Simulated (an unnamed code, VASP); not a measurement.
# One calculation of SrZn26Se27, two programs

```
Sr Zn Se
1.0
     0.00000    8.50140    8.50140
     8.50140    0.00000    8.50140
     8.50140    8.50140    0.00000
Sr Zn Se
1 26 27
Direct
  0.00000 0.00000 0.00000
  0.99927 0.99927 0.33923
  0.99927 0.99927 0.66223
  0.99927 0.33923 0.99927
  0.00002 0.33333 0.33333
  0.99927 0.33923 0.66223
  0.99927 0.66223 0.99927
  0.99927 0.66223 0.33923
  0.99985 0.66672 0.66672
  0.33923 0.99927 0.99927
  0.33333 0.00002 0.33333
  0.33923 0.99927 0.66223
  0.33333 0.33333 0.00002
  0.33333 0.33333 0.33333
  0.33344 0.33344 0.66656
  0.33923 0.66223 0.99927
  0.33344 0.66656 0.33344
  0.33344 0.66656 0.66656
  0.66223 0.99927 0.99927
  0.66223 0.99927 0.33923
  0.66672 0.99985 0.66672
  0.66223 0.33923 0.99927
  0.66656 0.33344 0.33344
  0.66656 0.33344 0.66656
  0.66672 0.66672 0.99985
  0.66656 0.66656 0.33344
  0.66672 0.66672 0.66672
  0.09567 0.09567 0.09567
  0.08382 0.08382 0.41618
  0.09567 0.09567 0.71298
  0.08382 0.41618 0.08382
  0.08382 0.41618 0.41618
  0.08321 0.41697 0.74991
  0.09567 0.71298 0.09567
  0.08321 0.74991 0.41697
  0.08321 0.74991 0.74991
  0.41618 0.08382 0.08382
  0.41618 0.08382 0.41618
  0.41697 0.08321 0.74991
  0.41618 0.41618 0.08382
  0.41667 0.41667 0.41667
  0.41667 0.41667 0.75000
  0.41697 0.74991 0.08321
  0.41667 0.75000 0.41667
  0.41697 0.74991 0.74991
  0.71298 0.09567 0.09567
  0.74991 0.08321 0.41697
  0.74991 0.08321 0.74991
  0.74991 0.41697 0.08321
  0.75000 0.41667 0.41667
  0.74991 0.41697 0.74991
  0.74991 0.74991 0.08321
  0.74991 0.74991 0.41697
  0.75000 0.75000 0.75000
```

Alike in both runs: functional PBE; k mesh 2 × 2 × 2; occupations fermi-dirac, width 0.01 eV; no spin polarisation.

The unnamed code relaxed the structure, and its values are those at the end. VASP's run is a single point on that final structure, the one shown.

|  | VASP | unnamed code |
| --- | --- | --- |
| version | VASP 6.6.1 | unnamed code |
| potentials or method | VASP PAW PBE potentials, release 64 (Sr_sv, Zn, Se) | plane-wave PAW, scalar-relativistic |
| plane-wave cutoff (eV) | 520 | 420 |
| valence electrons in the cell | 484 | 754 |

The unnamed code gave:

```
gap on the k mesh at the Fermi level (eV) : 1.32
pressure (GPa)                            : 3.6
rms of the force components (eV/Å)        : 0.006
```

Task: What did VASP give for the same quantities?

Result: gap on the k mesh at the Fermi level (eV): 1.33; pressure (GPa): 3.9; rms of the force components (eV/Å): 0.008.

VASP's potentials hold 484 valence electrons a cell and the unnamed code's 754, so a difference there can come from the potentials and not from the codes. The unnamed code's warnings: stress scf threshold loose.

Cost of the runs:

- unnamed code: 284 s of wall time on 4 threads of an Arm Neoverse V1, started by `dft run input.yaml --threads 4 --pin off --max-ram 8192MiB --backend cpu --events-out ev --progress --plain --runs-dir out`.

Each time is that of a single run on a host shared with other jobs, which can slow it. The unnamed code's time covers its whole relaxation, of 5 steps. The unnamed code was a development build.
